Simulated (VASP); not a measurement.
Set up this calculation in VASP 6.6.1, as the native input.

- Task: single point
- Functional: r2SCAN
- Potentials or basis: VASP PAW PBE potentials, release 64 (W_sv, O, Te)
- Cutoff: 520 eV
- k mesh: 12 × 12 × 1
- Occupations: gaussian, width 0.01 eV
- Spin: no spin polarisation
- Dipole correction: yes
- Further INCAR settings: ALGO = Normal; EDIFF = 1e-06; NBANDS = 20

TeWO, a slab with vacuum:

```xyz
3
Lattice="3.2364 0.0000 0.0000 -1.6182 2.8028 0.0000 0.0000 0.0000 30.6455" Properties=species:S:1:pos:R:3 pbc="T T T"
W     0.0000    1.8685    9.2965
O     1.6182    0.9343   10.3380
Te    1.6182    0.9343    7.3655
```

This cell differs from its parent crystal: strain +2.0%.

One way to write it, as run:

POSCAR

```
TeWO
1.0
    3.2364177239      0.0000000000      0.0000000000
   -1.6182088620      2.8028199662      0.0000000000
    0.0000000000      0.0000000000     30.6454919224
W O Te
1 1 1
Direct
    0.3333333333      0.6666666667      0.3033553235
    0.6666666667      0.3333333333      0.3373416327
    0.6666666667      0.3333333333      0.2403461697
```

INCAR.step1

```
SYSTEM = TeWO
ALGO = Normal ; DIPOL = 0.5 0.5 0.294
EDIFF = 1E-4 ; ENCUT = 520
GGA = PE ; IDIPOL = 3
ISMEAR = 0 ; LASPH = .TRUE.
LCHARG = .FALSE. ; LDIPOL = .TRUE.
LREAL = .FALSE. ; LWAVE = .TRUE.
NBANDS = 20 ; NELM = 60
PREC = Accurate ; SIGMA = 0.01
```

INCAR.step2

```
SYSTEM = TeWO
ALGO = Normal ; DIPOL = 0.5 0.5 0.294
EDIFF = 1E-6 ; ENCUT = 520
IDIPOL = 3 ; ISIF = 2
ISMEAR = 0 ; ISTART = 1
LASPH = .TRUE. ; LCHARG = .TRUE.
LDIPOL = .TRUE. ; LELF = .TRUE.
LMIXTAU = .TRUE. ; LREAL = .FALSE.
LVACPOTAV = .TRUE. ; LVHAR = .TRUE.
LWAVE = .FALSE. ; METAGGA = R2SCAN
NBANDS = 20 ; NELM = 60
PREC = Accurate ; SIGMA = 0.01
```

KPOINTS

```
k-points
0
G
  12 12 1
  0 0 0
```

Potentials or basis: VASP PAW PBE potentials, release 64 (W_sv, O, Te).

Run with:

```console
$ cat potpaw_PBE.64/W_sv/POTCAR potpaw_PBE.64/O/POTCAR potpaw_PBE.64/Te/POTCAR > POTCAR
$ cp INCAR.step1 INCAR
$ mpirun -np 1 vasp_std > vasp.out
$ cp INCAR.step2 INCAR
$ mpirun -np 1 vasp_std > vasp.out
```

It gave:

* Largest force: 0.115 eV/Å
* Band gap on the k mesh: 0.65 eV, indirect (least direct gap 1.81 eV)

Caveat: the cell differs from its parent crystal (strain +2.0%); the PAW data sets were made with another functional, which shifts forces and pressure a little; spin-orbit coupling is left out, which moves the levels of the heavy elements.

Run time: 6.4 min on 1 thread of AMD EPYC 9R45 96-Core Processor (Zen 5) (shared host), peak memory 0.44 GiB.
